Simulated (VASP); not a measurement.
Input of a VASP 6.6.1 run:

Contents of INCAR:

```
PREC = Accurate ; ENCUT = 500
EDIFF = 1E-6 ; ISMEAR = 0
SIGMA = 0.2 ; LREAL = False
LASPH = True ; NELM = 200
ALGO = Normal ; ISIF = 2
LWAVE = False ; LCHARG = False
ISPIN = 2 ; MAGMOM = 2.26 0 0 0 0 0 0 0
LORBIT = 11 ; LMAXMIX = 4
GGA = PE ; NBANDS = 34
GGA_COMPAT = False
```

File KPOINTS:

```
Automatic mesh
0
Gamma
  4 4 4
```

Contents of POSCAR:

```
CrB3P4
1.0
    4.7728071132     -0.0004380909      0.0007857420
   -0.0004297179      4.7717234105      0.0007667001
    0.0007859771      0.0007607321      4.7710792678
Cr B P
1 3 4
Direct
    0.0001533382      1.0001717715     -0.0001122213
   -0.0000166197      0.4999838683      0.5000147014
    0.4999863887      0.4999768731      0.0000210472
    0.4999749560      0.9999720593      0.5000143126
    0.2675141943      0.7323587068      0.7325195745
    0.7325162950      0.7325307793      0.2674111666
    0.7323337154      0.2674880901      0.7324981418
    0.2675377320      0.2675178518      0.2676332773
```

Potentials or basis: VASP PAW PBE potentials, release 64 (Cr_pv, B, P).

The run is started by

```console
$ cat potpaw_PBE.64/Cr_pv/POTCAR potpaw_PBE.64/B/POTCAR potpaw_PBE.64/P/POTCAR > POTCAR
$ mpirun -np 1 vasp_std > vasp.out
```

Question: What does it give for the pressure?

Answer: -0.2 GPa.

Question: Predict the largest force.

Answer: 0.022 eV/Å.

Forces on the atoms (eV/Å):
```
Cr   0.000 -0.001  0.001
B    0.000  0.000  0.000
B    0.000  0.000  0.000
B    0.001  0.000  0.000
P    0.012 -0.012 -0.013
P   -0.012 -0.012  0.013
P   -0.012  0.012 -0.013
P    0.013  0.012  0.013
```

Caveat: a cell with one magnetic atom can't hold antiferromagnetic order, which such compounds often take.

The PBE single point behind this (8 atoms in its input) took 5.9 min on one MPI rank of virtual AMD Turin. The host was shared with other jobs, which can slow a run.
